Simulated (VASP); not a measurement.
Input of a VASP 6.6.1 run:

Contents of INCAR:

```
SYSTEM = BAs
PREC = Accurate
ENCUT = 500
EDIFF = 1E-8
ISMEAR = 0
SIGMA = 0.01
LREAL = .False.
LASPH = .True.
NELM = 120
ALGO = Normal
ISIF = 2
LWAVE = .False.
LCHARG = .False.
GGA = PS
IBRION = 8
NSW = 1
GGA_COMPAT = .False.
```

Contents of KPOINTS:

```
regular mesh
0
Gamma
  8 8 8
  0 0 0
```

POSCAR

```
BAs
1.0
    0.0000000000      2.3964352742      2.3964352742
    2.3964352742      0.0000000000      2.3964352742
    2.3964352742      2.3964352742      0.0000000000
B As
1 1
Direct
    0.0000000000      0.0000000000      0.0000000000
    0.2500000000      0.2500000000      0.2500000000
```

Potentials or basis: VASP PAW PBE potentials, release 64 (B, As).

Command:

```console
$ cat potpaw_PBE.64/B/POTCAR potpaw_PBE.64/As/POTCAR > POTCAR
$ mpirun -np 1 vasp_std > vasp.out
```

**Question.** Predict the highest phonon frequency at Γ, LO-TO splitting left out.

**Answer.** 685 cm⁻¹.

Phonon frequencies in cm⁻¹ (negative: imaginary):
| q point | frequencies |
| --- | --- |
| (0.000, 0.000, 0.000) | 0 0 0 685 685 685 |

Caveat: the cell stands under pressure or tension, which shifts response properties.

The PBEsol phonon run behind this needed 62 s of wall time on one MPI rank of AMD EPYC 7R13 (Zen 3). The host was shared with other jobs.
